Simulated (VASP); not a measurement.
# GaN (R3m) in VASP: further runs, part 2 of 2

VASP 6.6.1.

## (5) Single point, PBE

INCAR

```
SYSTEM = GaN
PREC     = Accurate       ! precision mode
ENCUT    = 520            ! plane-wave cutoff, eV
EDIFF    = 1E-7           ! SCF threshold, eV
ISMEAR   = 0              ! smearing method
SIGMA    = 0.05           ! smearing width, eV
LREAL    = .False.        ! projectors in reciprocal space
LASPH    = .True.         ! aspherical terms in the spheres
NELM     = 60             ! most SCF steps
ALGO     = Normal         ! electronic algorithm
ISIF     = 2              ! what is computed and relaxed
LWAVE    = .False.        ! write WAVECAR
LCHARG   = .False.        ! write CHGCAR
GGA      = PE             ! functional
NBANDS   = 16             ! bands
```

KPOINTS

```
Automatic mesh
0
Gamma
  12 12 12
  0 0 0
```

POSCAR

```
GaN
1.0
   -0.2378946658      2.1410519926      2.1410519926
    2.1410519926     -0.2378946658      2.1410519926
    2.1410519926      2.1410519926     -0.2378946658
Ga N
1 1
Direct
    0.0000000000      0.0000000000      0.0000000000
    0.7500000000      0.7500000000      0.7500000000
```

Potentials or basis: VASP PAW PBE potentials, release 64 (Ga_d, N).

Launch:

```
> cat potpaw_PBE.64/Ga_d/POTCAR potpaw_PBE.64/N/POTCAR > POTCAR
> mpirun -np 1 vasp_std > vasp.out
```

OUTCAR:

```text
SYSTEM = GaN
   PREC = Accurate
   ENCUT = 520
   EDIFF = 1E-7
   ISMEAR = 0
   LREAL = .False.
   LASPH = .True.
   NELM = 60
   ISIF = 2
   GGA = PE

 ion  position               nearest neighbor table
   1  0.000  0.000  0.000-   2 1.75   2 2.03   2 2.03   2 2.03
   2  0.750  0.750  0.750-   1 1.75   1 2.03   1 2.03   1 2.03

  LATTYP: Found a trigonal (rhomboedric) cell.
 ALAT       =     3.0372357732
 COS(alpha) =     0.3865030675

  Lattice vectors:

 A1 = (  -0.2378946658,   2.1410519926,   2.1410519926)
 A2 = (   2.1410519926,  -0.2378946658,   2.1410519926)
[... 625 lines left out ...]
      4      -7.9194      2.00000
      5      -7.8728      2.00000
      6      -6.6175      2.00000
[... 8 lines left out ...]
     15      24.2510      0.00000
     16      25.4244      0.00000

 [... further k-points ...]
[... 5 lines left out ...]
  --------------------------------------------------------------------------------------
  -------------------------------------------------------------------------------------
  Total        1.8677877      1.8677877      1.8677877      3.4603817      3.4603817      3.4603817
  in kB      130.7480011    130.7480011    130.7480011    242.2320194    242.2320194    242.2320194
  external PRESSURE =     130.7480011 kB  Pullay stress =       0.0000000 kB

 VOLUME and BASIS-vectors are now :
 -----------------------------------------------------------------------------
  energy-cutoff  :      520.00
  volume of cell :       22.89
      direct lattice vectors                 reciprocal lattice vectors
    -0.237894666  2.141051993  2.141051993    -0.197813698  0.222540410  0.222540410
     2.141051993 -0.237894666  2.141051993     0.222540410 -0.197813698  0.222540410
     2.141051993  2.141051993 -0.237894666     0.222540410  0.222540410 -0.197813698

 POSITION                                       TOTAL-FORCE (eV/Angst)
 -----------------------------------------------------------------------------------
      0.00000      0.00000      0.00000         1.767920      1.767920      1.767920
      3.03316      3.03316      3.03316        -1.767920     -1.767920     -1.767920
 -----------------------------------------------------------------------------------
    total drift:                                0.000017      0.000017      0.000016

  FREE ENERGIE OF THE ION-ELECTRON SYSTEM (eV)
  ---------------------------------------------------
  free  energy   TOTEN  =       -11.6092156092 eV

  energy  without entropy=      -11.6092156092  energy(sigma->0) =      -11.60921561
```

Wall time 18 s (1 thread of Intel Xeon 6975P-C (Granite Rapids), shared host); peak memory 0.19 GiB.

Results:

```yaml
Free_energy: -11.6092 eV
Pressure: 13.1 GPa
Largest_force: 3.062 eV/Å
Band_gap_on_the_k_mesh: 1.06 eV, direct
```

Forces on the atoms (eV/Å):
```
Ga   1.768  1.768  1.768
N   -1.768 -1.768 -1.768
```

Levels at points of the mesh, in eV from the valence-band top:
```tsv
k point	band 5	band 6	band 7	band 8	band 9	band 10	band 11	band 12	band 13	band 14
(0.00, 0.00, 0.00)	-13.40	-13.40	-0.36	-0.36	0.00	1.06	8.90	8.90	13.49	17.20
(0.50, 0.00, 0.00)	-13.37	-12.28	-7.34	-0.90	-0.88	4.58	7.96	9.75	12.53	16.18
(0.50, 0.50, 0.00)	-13.31	-11.63	-6.31	-3.59	-2.11	2.77	6.99	10.97	12.95	14.99
(0.50, 0.50, 0.50)	-13.33	-11.43	-6.89	-1.92	-1.92	3.22	8.67	8.67	8.96	14.75
```

Caveat: forces of over 1 eV/Å act on the atoms, so gaps and moduli don't describe the material at rest.

## (6) Single point, PBE

INCAR

```
SYSTEM = GaN
PREC = Accurate
ENCUT = 520
EDIFF = 1E-7
ISMEAR = 0
SIGMA = 0.05
LREAL = .False.
LASPH = .True.
NELM = 80
ALGO = Normal
ISIF = 2
LWAVE = .False.
LCHARG = .False.
GGA = PE
NBANDS = 16
```

KPOINTS is that of step 5.

POSCAR

```
GaN
1.0
    0.2827500350      2.4033752978      2.4033752978
    2.4033752978      0.2827500350      2.4033752978
    2.4033752978      2.4033752978      0.2827500350
Ga N
1 1
Direct
    0.0000000000      0.0000000000      0.0000000000
    0.7500000000      0.7500000000      0.7500000000
```

Potentials or basis: VASP PAW PBE potentials, release 64 (Ga_d, N).

Launch:

```
> cat potpaw_PBE.64/Ga_d/POTCAR potpaw_PBE.64/N/POTCAR > POTCAR
> mpirun -np 1 vasp_std > vasp.out
```

Wall time 39 s (1 thread of Intel Xeon 6975P-C (Granite Rapids), shared host); peak memory 0.21 GiB.

Results (log left out):

| Property | Result |
| --- | --- |
| Free energy | -11.5974 eV |
| Pressure | 13.2 GPa |
| Largest force | 0.678 eV/Å |
| Band gap on the k mesh | 0.49 eV, direct |

Forces in eV/Å, atoms in the order of the input:
```
Ga  -0.391 -0.391 -0.391
N    0.391  0.391  0.391
```

Stress tensor (GPa, compression positive):
```
 13.21 -19.89 -19.89
-19.89  13.21 -19.89
-19.89 -19.89  13.21
```

Levels at points of the mesh, in eV from the valence-band top:
```
           k point  band 6  band 7  band 8  band 9  band 10  band 11  band 12  band 13
(0.00, 0.00, 0.00)  -13.53   -1.09    0.00    0.00     0.49     8.50    11.62    11.62
(0.50, 0.00, 0.00)  -11.98   -7.29   -1.63   -1.36     3.50     7.65     9.79    10.78
(0.50, 0.50, 0.00)  -11.76   -6.49   -3.53   -2.31     2.64     6.86    10.35    14.10
(0.50, 0.50, 0.50)  -12.89   -7.58   -0.49   -0.49     5.59     7.59    11.83    11.83
```

## (7) The runs side by side

| cell | gap on the mesh (eV) | pressure (GPa) | largest force (eV/Å) |
| --- | --- | --- | --- |
| a = 2.923 Å, angles 75.3°, 2 atoms | 0.45 | 44.3 | 11.84 |
| a = 3.660 Å, angles 45.7°, 2 atoms | none | 30.7 | 0.47 |
| a = 2.861 Å, angles 82.7°, 2 atoms | - | 99.9 | 29.04 |
| a = 3.037 Å, angles 67.3°, 2 atoms | 1.06 | 13.1 | 3.06 |
| a = 3.411 Å, angles 52.2°, 2 atoms | 0.49 | 13.2 | 0.68 |

Alike in all rows: task single point; level PBE; potentials or basis VASP PAW PBE potentials, release 64 (Ga_d, N); no spin polarisation; k mesh 12 × 12 × 12; cutoff (eV) 520; smearing gaussian 0.05 eV.

Caveats: forces of over 1 eV/Å act on the atoms, so gaps and moduli don't describe the material at rest (some runs).

Total energies depend on the potentials used, so only differences within one code and one set of settings carry meaning.
